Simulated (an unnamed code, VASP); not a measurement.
## Al16SeO23 in VASP and in the unnamed code

```
Al Se O
1.0
     0.00000    4.84693    4.98540
     7.08994    0.00000    4.98540
     7.08994    4.84693    0.00000
Al Se O
16 1 23
Direct
  0.95998 0.06636 0.30092
  0.45238 0.59479 0.79071
  0.07959 0.42480 0.17605
  0.55942 0.92052 0.68986
  0.32811 0.18996 0.92145
  0.83468 0.69663 0.41439
  0.15700 0.81153 0.08080
  0.64916 0.30317 0.62615
  0.50304 0.45117 0.17343
  0.05827 0.91883 0.68721
  0.45320 0.08074 0.30336
  0.94355 0.58622 0.80402
  0.16368 0.30217 0.58960
  0.66754 0.79901 0.08837
  0.33731 0.69142 0.41800
  0.83992 0.18812 0.92165
  0.76457 0.32930 0.33491
  0.27950 0.82485 0.82980
  0.08609 0.31965 0.02038
  0.58379 0.82078 0.52746
  0.08766 0.52615 0.31320
  0.57277 0.02458 0.82518
  0.56704 0.32541 0.83649
  0.07039 0.82052 0.32705
  0.72726 0.15964 0.16896
  0.22829 0.67674 0.66685
  0.40768 0.18148 0.47251
  0.93068 0.69067 0.95889
  0.42604 0.97016 0.18247
  0.92334 0.47181 0.68137
  0.93336 0.16698 0.68587
  0.41983 0.68591 0.17040
  0.14646 0.09835 0.90522
  0.63987 0.60395 0.41416
  0.35690 0.40179 0.08607
  0.85714 0.88899 0.60097
  0.85255 0.89053 0.10350
  0.34402 0.39717 0.61017
  0.16204 0.09391 0.39667
  0.64593 0.60525 0.89549
```

Alike in both runs: functional PBE; k mesh 3 × 3 × 3; occupations fermi-dirac, width 0.01 eV; no spin polarisation.

The unnamed code relaxed the structure, and its values are those at the end. VASP's run is a single point on that final structure, the one shown.

|  | VASP | unnamed code |
| --- | --- | --- |
| version | VASP 6.6.1 | unnamed code |
| potentials or method | VASP PAW PBE potentials, release 64 (Al, Se, O) | plane-wave PAW, scalar-relativistic |
| plane-wave cutoff (eV) | 520 | 420 |
| valence electrons in the cell | 192 | 202 |

The unnamed code gave:

```
gap on the k mesh at the Fermi level (eV) : 4.15
pressure (GPa)                            : 12.9
rms of the force components (eV/Å)        : 0.002
```

Task: Estimate VASP's values.

Result: gap on the k mesh at the Fermi level (eV): 4.14; pressure (GPa): 12.9; rms of the force components (eV/Å): 0.005.

VASP's potentials hold 192 valence electrons a cell and the unnamed code's 202, so a difference there can come from the potentials and not from the codes. The unnamed code's warnings: stress scf threshold loose.

How long it took:

|  | VASP | unnamed code |
| --- | --- | --- |
| wall time | not given | 6.9 min |
| run on | 1 core | 1 thread |
| processor | Intel Xeon 8259CL | Arm Neoverse V2 |
| launch command | `mpirun -np 1 vasp_std > vasp.out` | `dft run input.yaml --threads 1 --pin off --max-ram 3072MiB --backend cpu --events-out ev --progress --plain --runs-dir out` |

Each time is that of a single run on a shared host, so it is rough. The unnamed code's time covers its whole relaxation, of 6 steps. The unnamed code was a development build.
